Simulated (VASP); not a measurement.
Write the native input for VASP 6.6.1 that does the following.

```yaml
Task: single point
Functional: PBEsol
Potentials_or_basis: VASP PAW PBE potentials, release 64 (Hf_pv)
Cutoff: 500 eV
k_mesh: 12 × 12 × 8
Occupations: gaussian, width 0.1 eV
Spin: no spin polarisation
Dipole_correction: no
Further_INCAR_settings: ALGO = Normal; EDIFF = 1e-06; NBANDS = 17
```

The structure of Hf lies in POSCAR:

```
Hf
1.0
    3.3407417597      0.0000000000      0.0000000000
   -1.6703708799      2.8931672314      0.0000000000
    0.0000000000      0.0000000000      4.8305024680
Hf
2
Direct
    0.3333333333      0.6666666667      0.2500000000
    0.6666666667      0.3333333333      0.7500000000
```

This cell differs from its parent crystal: strained.

These files were run (other wordings do the same):

INCAR

```
SYSTEM = Hf
PREC = Accurate
ENCUT = 500
EDIFF = 1E-6
ISMEAR = 0
SIGMA = 0.1
LREAL = .False.
LASPH = .True.
NELM = 120
ALGO = Normal
ISIF = 2
LWAVE = .False.
LCHARG = .False.
GGA = PS
NBANDS = 17
GGA_COMPAT = .False.
```

KPOINTS

```
Automatic mesh
0
Gamma
  12 12 8
  0 0 0
```

Potentials or basis: VASP PAW PBE potentials, release 64 (Hf_pv).

Launch:

```sh
$ cat potpaw_PBE.64/Hf_pv/POTCAR > POTCAR
$ mpirun -np 1 vasp_std > vasp.out
```

Results of the run:

```
Pressure               : -7.5 GPa
Band gap on the k mesh : zero (bands 10 and 11 overlap by 1.20 eV)
```

Caveat: the cell differs from its parent crystal (strained); the stress differs along the axes, from -11 to -1 GPa; the PAW data sets were made with another functional, which shifts forces and pressure a little; spin-orbit coupling is left out, which moves the levels of the heavy elements.

Run time: 40 s on 1 thread of Intel Xeon 8481C, with other jobs on the host, peak memory 0.19 GiB.
